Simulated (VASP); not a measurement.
A run of VASP 6.6.1:

The input INCAR:

```
SYSTEM = MgO
ALGO = Normal
DIPOL = 0.5 0.5 0.500
EDIFF = 1E-6
ENCUT = 520
GGA = PE
GGA_COMPAT = .False.
IDIPOL = 3
ISIF = 2
ISMEAR = 0
IVDW = 12
LASPH = .True.
LCHARG = .True.
LDIPOL = .True.
LELF = .True.
LREAL = .False.
LVACPOTAV = .True.
LVHAR = .True.
LWAVE = .False.
NBANDS = 11
NELM = 120
NELMDL = -8
PREC = Accurate
SIGMA = 0.02
```

File KPOINTS:

```
k-points
0
Gamma
  9 9 1
  0 0 0
```

File POSCAR:

```
MgO
1.0
    3.2990000000      0.0000000000      0.0000000000
   -1.6495000000      2.8570178071      0.0000000000
    0.0000000000      0.0000000000     28.0000000000
Mg O
1 1
Direct
    0.3333333333      0.6666666667      0.5051071429
    0.6666666667      0.3333333333      0.4948928571
```

Potentials or basis: VASP PAW PBE potentials, release 64 (Mg, O).

Run with:

```sh
$ cat potpaw_PBE.64/Mg/POTCAR potpaw_PBE.64/O/POTCAR > POTCAR
$ mpirun -np 1 vasp_std > vasp.out
```

Hardware: 1 thread of Intel Xeon 8259CL (shared host).

**Question.** How long does it take, and how much memory?

**Answer.** Run time: 2.6 min on 1 thread of Intel Xeon 8259CL, on a shared host, peak memory 0.43 GiB. Counts: scf iterations 25, k points 12.
